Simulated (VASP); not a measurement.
# Bi (Fm-3m) in VASP: single point with PBE

Aim: the single point of Bi with PBE.

Everything below comes from runs of VASP 6.6.1. Logs are shortened: lines on timing, memory, paths and dates and some standing lists are left out, and cuts for length are marked.

**1. The cell of the first run**

The structure is cubic, space group Fm-3m (No. 225). The conventional cell has a = 5.162 Å, b = 5.162 Å, c = 5.162 Å, α = 90.00°, β = 90.00°, γ = 90.00°. Bi (site symmetry m-3m) has 12 Bi at 3.65 Å within 4.8 Å.

This isn't the form of Bi at room conditions, which is rhombohedral.

**2. Single point, PBE (34.39 Å³/atom)**

INCAR

```
PREC = Accurate
ENCUT = 500
EDIFF = 1E-6
ISMEAR = 0
SIGMA = 0.05
LREAL = F
LASPH = T
NELM = 120
ALGO = Normal
ISIF = 2
LWAVE = F
LCHARG = T
GGA = PE
LELF = T
LVHAR = T
NBANDS = 14
GGA_COMPAT = F
```

KPOINTS

```
Automatic mesh
0
Gamma
  14 14 14
```

POSCAR

```
Bi
1.0
    0.0000000000      2.5810144504      2.5810144504
    2.5810144504      0.0000000000      2.5810144504
    2.5810144504      2.5810144504      0.0000000000
Bi
1
Direct
    0.0000000000      0.0000000000      0.0000000000
```

Potentials or basis: VASP PAW PBE potentials, release 64 (Bi_d).

Command:

```
$ cat potpaw_PBE.64/Bi_d/POTCAR > POTCAR
$ mpirun -np 1 vasp_std > vasp.out
```

OUTCAR:

```text
PREC = Accurate
   ENCUT = 500
   EDIFF = 1E-6
   ISMEAR = 0
   LREAL = F
   LASPH = T
   NELM = 120
   ISIF = 2
   GGA = PE

 ion  position               nearest neighbor table
   1  0.000  0.000  0.000-

  LATTYP: Found a face centered cubic cell.
 ALAT       =     5.1620289008

  Lattice vectors:

 A1 = (   0.0000000000,   2.5810144504,   2.5810144504)
 A2 = (   2.5810144504,   0.0000000000,   2.5810144504)
 A3 = (   2.5810144504,   2.5810144504,   0.0000000000)

Analysis of symmetry for initial positions (statically):
=====================================================================
 Subroutine PRICEL returns:
 Original cell was already a primitive cell.

 Routine SETGRP: Setting up the symmetry group for a
 face centered cubic supercell.

 Subroutine GETGRP returns: Found 48 space group operations
 (whereof 48 operations were pure point group operations)
 out of a pool of 48 trial point group operations.

The static configuration has the point symmetry O_h .

Analysis of symmetry for dynamics (positions and initial velocities):
=====================================================================
 Subroutine PRICEL returns:
 Original cell was already a primitive cell.

 Routine SETGRP: Setting up the symmetry group for a
 face centered cubic supercell.

 Subroutine GETGRP returns: Found 48 space group operations
 (whereof 48 operations were pure point group operations)
 out of a pool of 48 trial point group operations.

The dynamic configuration has the point symmetry O_h .

 Subroutine INISYM returns: Found 48 space group operations
 (whereof 48 operations are pure point group operations),
 and found     1 'primitive' translations

----------------------------------------------------------------------------------------

                                     Primitive cell

  volume of cell :      34.3876

  direct lattice vectors                    reciprocal lattice vectors
     0.000000000  2.581014450  2.581014450    -0.193722278  0.193722278  0.193722278
     2.581014450  0.000000000  2.581014450     0.193722278 -0.193722278  0.193722278
     2.581014450  2.581014450  0.000000000     0.193722278  0.193722278 -0.193722278

  length of vectors
     3.650105640  3.650105640  3.650105640     0.335536829  0.335536829  0.335536829

  position of ions in fractional coordinates (direct lattice)
     0.000000000  0.000000000  0.000000000

  ion indices of the primitive-cell ions
   primitive index   ion index
                 1           1

----------------------------------------------------------------------------------------

 KPOINTS: Automatic mesh

Automatic generation of k-mesh.
 Grid dimensions read from file:
 generate k-points for:   14   14   14

 Generating k-lattice:

  Cartesian coordinates                     Fractional coordinates (reciprocal lattice)
    -0.013837306  0.013837306  0.013837306     0.071428571  0.000000000  0.000000000
     0.013837306 -0.013837306  0.013837306     0.000000000  0.071428571  0.000000000
     0.013837306  0.013837306 -0.013837306     0.000000000  0.000000000  0.071428571

  Length of vectors
     0.023966916  0.023966916  0.023966916

  Shift w.r.t. Gamma in fractional coordinates (k-lattice)
     0.000000000  0.000000000  0.000000000

 Subroutine IBZKPT returns following result:
 ===========================================

 Found    104 irreducible k-points:

 Following reciprocal coordinates:
            Coordinates               Weight
  0.000000  0.000000  0.000000      1.000000
  0.071429  0.000000  0.000000      8.000000
  0.142857  0.000000  0.000000      8.000000
  0.214286  0.000000  0.000000      8.000000
  0.285714  0.000000  0.000000      8.000000
  0.357143  0.000000  0.000000      8.000000
[... 16 lines left out ...]
  0.214286  0.142857  0.000000     24.000000
  0.285714  0.142857  0.000000     24.000000
 [... further k-points ...]
   k-points           NKPTS =    104   k-points in BZ     NKDIM =    104   number of bands    NBANDS=     14
   number of dos      NEDOS =    301   number of ions     NIONS =      1
   total plane-waves  NPLWV =  21952
   dimension x,y,z NGX =    28 NGY =   28 NGZ =   28
   dimension x,y,z NGXF=    56 NGYF=   56 NGZF=   56
   ions per type =               1
   NGX,Y,Z   is equivalent  to a cutoff of  12.75, 12.75, 12.75 a.u.
   NGXF,Y,Z  is equivalent  to a cutoff of  25.51, 25.51, 25.51 a.u.
 SYSTEM =  unknown system
   PREC   = accura    normal or accurate (medium, high low for compatibility)
   ISTART =      0    job   : 0-new  1-cont  2-samecut
   ICHARG =      2    charge: 1-file 2-atom 10-const
   ISPIN  =      1    spin polarized calculation?
   LNONCOLLINEAR =      F non collinear calculations
   LSORBIT =      F    spin-orbit coupling
   LASPH  =      T    aspherical Exc in radial PAW
   ENCUT  =  500.0 eV  36.75 Ry    6.06 a.u.   6.65  6.65  6.65*2*pi/ulx,y,z
   NELM   =    120;   NELMIN=  2; NELMDL= -5     # of ELM steps
   EDIFF  = 0.1E-05   stopping-criterion for ELM
   LREAL  =      F    real-space projection
   EDIFFG = 0.1E-04   stopping-criterion for IOM
   NSW    =      0    number of steps for IOM
   IBRION =     -1    ionic relax: 0-MD 1-quasi-New 2-CG
   NFREE  =      0    steps in history (QN), initial steepest desc. (CG)
   ISIF   =      2    stress and relaxation
   ISYM   =      2    0-nonsym 1-usesym 2-fastsym
   POTIM  = 0.5000    time-step for ionic-motion
   TEBEG  =    0.0;   TEEND  =   0.0 temperature during run
   PSTRESS=    0.0 pullay stress
   NELECT =      15.0000    total number of electrons
   NUPDOWN=      -1.0000    fix difference up-down
   EMIN   =  10.00;   EMAX   =-10.00  energy-range for DOS
   EFERMI =   0.00;   METHOD = LEGACY
   ISMEAR =     0;   SIGMA  =   0.05  broadening in eV -4-tet -1-fermi 0-gaus
   EFERMI_NEDOS =   21; number of points for ismear=-14 and -15
   IALGO  =     38    algorithm
   IMIX   =      4    mixing-type and parameters
     AMIX     =   0.40;   BMIX     =  1.00
     AMIX_MAG =   1.60;   BMIX_MAG =  1.00
  volume/ion in A,a.u.               =      34.39       232.06
  Fermi-wavevector in a.u.,A,eV,Ry     =   1.241571  2.346229 20.973354  1.541498
  Thomas-Fermi vector in A             =   2.375963
   LORBIT       =      0    0 simple, 1 ext, 2 COOP (PROOUT), +10 PAW based schemes
   GGA     = PE    functional components
   LHFCALC =     F    Hartree Fock is set to
   AEXX    =    0.0000 exact exchange contribution
   IVDW    =     0    specifies the selected vdW correction
   LEPSILON=     F    determine dielectric tensor
   LRPA    =     F    only Hartree local field effects (RPA)
 non-spin polarized calculation
 Gauss-broadening in eV      SIGMA  =   0.05
  energy-cutoff  :      500.00
  volume of cell :       34.39
 maximum number of plane-waves:       893
   NGX = 13   NGY = 13   NGZ = 13

 number of electron      15.0000004 magnetization

 Free energy of the ion-electron system (eV)
  ---------------------------------------------------
  ext. energy  EPLUGINS =         0.00000000
  ---------------------------------------------------
  free energy    TOTEN  =        -3.67140261 eV

  energy without entropy =       -3.67044134  energy(sigma->0) =       -3.67092197

 E-fermi :   6.8285     XC(G=0):  -9.8284

 val. band max:        6.8207090958   @ k =  -0.4286   0.5000   0.0714
 cond. band min:       6.8286907465   @ k =   0.5000   0.4286   0.0714
 fundamental gap:      0.0079816507
 Fermi energy:         6.8284567967

 k-point     1 :       0.0000    0.0000    0.0000
  band No.  band energies     occupation
      1     -16.2344      2.00000
      2     -16.2344      2.00000
      3     -16.2344      2.00000
      4     -16.1861      2.00000
      5     -16.1861      2.00000
      6      -6.1524      2.00000
      7      11.1139      0.00000
      8      11.1139      0.00000
      9      11.1139      0.00000
     10      14.5477      0.00000
     11      15.9154      0.00000
     12      17.1216      0.00000
     13      17.1216      0.00000
     14      17.1216      0.00000

 k-point     2 :       0.0714    0.0000    0.0000
  band No.  band energies     occupation
      1     -16.2338      2.00000
      2     -16.2315      2.00000
      3     -16.2315      2.00000
      4     -16.1860      2.00000
      5     -16.1860      2.00000
      6      -6.0753      2.00000
      7      10.1657      0.00000
      8      11.0250      0.00000
      9      11.0250      0.00000
     10      14.9862      0.00000
     11      15.6255      0.00000
     12      17.2848      0.00000
     13      17.2848      0.00000
     14      18.1997      0.00000

 k-point     3 :       0.1429    0.0000    0.0000
  band No.  band energies     occupation
      1     -16.2322      2.00000
      2     -16.2253      2.00000
      3     -16.2253      2.00000
      4     -16.1843      2.00000
      5     -16.1843      2.00000
      6      -5.8468      2.00000
      7       8.4066      0.00000
      8      10.7946      0.00000
      9      10.7946      0.00000
     10      14.5330      0.00000
     11      16.7137      0.00000
     12      17.6218      0.00000
     13      17.6218      0.00000
     14      18.3945      0.00000
[... 324 lines left out ...]
 k-point    23 :       0.2143    0.1429    0.0000
  band No.  band energies     occupation
      1     -16.2463      2.00000
      2     -16.2072      2.00000
      3     -16.2045      2.00000
      4     -16.1958      2.00000
      5     -16.1707      2.00000
      6      -5.4718      2.00000
      7       7.5675      0.00000
      8       9.5281      0.00000
      9       9.6488      0.00000
     10      14.0551      0.00000
     11      15.1144      0.00000
     12      17.9237      0.00000
     13      19.3421      0.00000
     14      19.8491      0.00000

 k-point    24 :       0.2857    0.1429    0.0000
  band No.  band energies     occupation
      1     -16.2445      2.00000
      2     -16.2111      2.00000
      3     -16.2020      2.00000
      4     -16.1841      2.00000
      5     -16.1582      2.00000
      6      -5.0695      2.00000
      7       6.0125      2.00000
      8       9.2062      0.00000
      9       9.2484      0.00000
     10      13.9344      0.00000
     11      15.2068      0.00000
     12      17.5957      0.00000
     13      19.0149      0.00000
     14      19.7122      0.00000

 [... further k-points ...]

------------------------ aborting loop because EDIFF is reached ----------------------------------------

  FORCE on cell =-STRESS in cart. coord.  units (eV):
  Direction    XX          YY          ZZ          XY          YZ          ZX
  --------------------------------------------------------------------------------------
  -------------------------------------------------------------------------------------
  Total       -0.7103452     -0.7103452     -0.7103452     -0.0000000     -0.0000000      0.0000000
  in kB      -33.0962471    -33.0962471    -33.0962471     -0.0000000     -0.0000000      0.0000000
  external PRESSURE =     -33.0962471 kB  Pullay stress =       0.0000000 kB

 VOLUME and BASIS-vectors are now :
 -----------------------------------------------------------------------------
  energy-cutoff  :      500.00
  volume of cell :       34.39
      direct lattice vectors                 reciprocal lattice vectors
     0.000000000  2.581014450  2.581014450    -0.193722278  0.193722278  0.193722278
     2.581014450  0.000000000  2.581014450     0.193722278 -0.193722278  0.193722278
     2.581014450  2.581014450  0.000000000     0.193722278  0.193722278 -0.193722278

 POSITION                                       TOTAL-FORCE (eV/Angst)
 -----------------------------------------------------------------------------------
      0.00000      0.00000      0.00000         0.000000      0.000000      0.000000
 -----------------------------------------------------------------------------------
    total drift:                               -0.000000     -0.000000     -0.000000

  FREE ENERGIE OF THE ION-ELECTRON SYSTEM (eV)
  ---------------------------------------------------
  free  energy   TOTEN  =        -3.6714026054 eV

  energy  without entropy=       -3.6704413382  energy(sigma->0) =       -3.67092197
```

Run time: 39 s. Hardware: 1 thread of Intel Xeon (Emerald Rapids), shared host; peak memory 0.18 GiB.

What came out:

- Free energy: -3.6714 eV
- Pressure: -3.3 GPa
- Band gap on the k mesh: zero (an odd number of electrons rules out a gap without spin polarisation)

Levels at points of the mesh, in eV from the Fermi level:
| k point | band 4 | band 5 | band 6 | band 7 | band 8 | band 9 | band 10 | band 11 |
| --- | --- | --- | --- | --- | --- | --- | --- | --- |
| (0.00, 0.00, 0.00) | -23.01 | -23.01 | -12.98 | 4.29 | 4.29 | 4.29 | 7.72 | 9.09 |
| (0.50, 0.00, 0.00) | -22.96 | -22.96 | -10.62 | -4.74 | 2.93 | 2.93 | 6.75 | 8.61 |
| (0.50, 0.50, 0.00) | -22.95 | -22.95 | -9.73 | -4.02 | 0.33 | 0.33 | 3.97 | 5.15 |

Caveat: the cell stands under tension; spin-orbit coupling is left out, which moves the levels of the heavy elements.
